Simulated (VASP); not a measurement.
Wanted: the native input for a VASP 6.6.1 run.

```yaml
Task: single point
Functional: LDA
Potentials_or_basis: VASP PAW LDA potentials, release 64 (Cu, Cl)
Cutoff: 600 eV
k_mesh: 5 × 5 × 5
Occupations: gaussian, width 0.05 eV
Spin: collinear spin
Starting_moments: "[1.0, 0.0, 0.0] μB"
Dipole_correction: no
Further_INCAR_settings: ALGO = Normal; EDIFF = 1e-06; NBANDS = 24
```

The structure of CuCl2 lies in POSCAR:

```
CuCl2
1.0
    0.0000000000      3.0438866400      3.0438866400
    3.0438866400      0.0000000000      3.0438866400
    3.0438866400      3.0438866400      0.0000000000
Cu Cl
1 2
Direct
    0.0000000000      0.0000000000      0.0000000000
    0.2500000000      0.2500000000      0.2500000000
    0.7500000000      0.7500000000      0.7500000000
```

The input as run:

INCAR

```
PREC = Accurate
ENCUT = 600
EDIFF = 1E-6
ISMEAR = 0
SIGMA = 0.05
LREAL = F
LASPH = T
NELM = 200
ALGO = Normal
ISIF = 2
LWAVE = F
LCHARG = T
ISPIN = 2
MAGMOM = 1 0 0
LORBIT = 11
LMAXMIX = 4
LELF = T
LVHAR = T
NBANDS = 24
GGA_COMPAT = F
```

KPOINTS

```
regular mesh
0
Gamma
  5 5 5
```

Potentials or basis: VASP PAW LDA potentials, release 64 (Cu, Cl).

Run with:

```console
$ cat potpaw_LDA.64/Cu/POTCAR potpaw_LDA.64/Cl/POTCAR > POTCAR
$ mpirun -np 1 vasp_std > vasp.out
```

It gave:

* Pressure: -4.5 GPa
* Net moment: 0.00 μB per cell
* Valence electrons inside the program's atomic spheres: Cu 9.67; Cl 5.01

Caveat: the cell stands under tension.

Wall time 78 s on 1 thread of Intel Xeon 8481C (shared host), peak memory 0.19 GiB.
